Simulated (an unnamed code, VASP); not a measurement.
BN: VASP beside the unnamed code

```
CELL_PARAMETERS angstrom
2.44908 0.00000 0.00000
-1.22454 2.12096 0.00000
0.00000 0.00000 6.73836
ATOMIC_POSITIONS crystal
B 0.33333 0.66667 0.25000
B 0.66667 0.33333 0.75000
N 0.33333 0.66667 0.75000
N 0.66667 0.33333 0.25000
```

Alike in both runs: functional r2SCAN; k mesh 12 × 12 × 4; occupations fermi-dirac, width 0.02 eV; no spin polarisation.

The unnamed code relaxed the structure, and its values are those at the end. VASP's run is a single point on that final structure, the one shown.

|  | VASP | unnamed code |
| --- | --- | --- |
| version | VASP 6.6.1 | unnamed code |
| potentials or method | VASP PAW PBE potentials, release 64 (B, N) | PAW plane waves |
| plane-wave cutoff (eV) | 660 | 500 |
| valence electrons in the cell | 16 | 16 |

|  | VASP | unnamed code | unnamed code less VASP |
| --- | --- | --- | --- |
| gap on the k mesh at the Fermi level (eV) | 5.01 | 4.96 | -0.046 |
| pressure (GPa) | 17.4 | 16.6 | -0.74 |

VASP's potentials were made for PBE, not for r2SCAN. The functional is the same, so the differences come from potentials, cutoffs and numerics. The unnamed code's warnings: stress scf threshold loose.

Time and hardware:

|  | VASP | unnamed code |
| --- | --- | --- |
| wall time | not given | 6.7 s |
| run on | 1 core | 2 threads |
| processor | Intel Xeon 8259CL | Intel Xeon 6975P-C (Granite Rapids) |
| launch command | `mpirun -np 1 vasp_std > vasp.out` | `dft run input.yaml --threads 2 --pin off --max-ram 5120MiB --backend cpu --events-out ev --progress --plain --runs-dir out` |

Each time is that of a single run on a shared host, so it is rough. The unnamed code's time covers its whole relaxation. The unnamed code was a development build. These times show the scale of the cost.
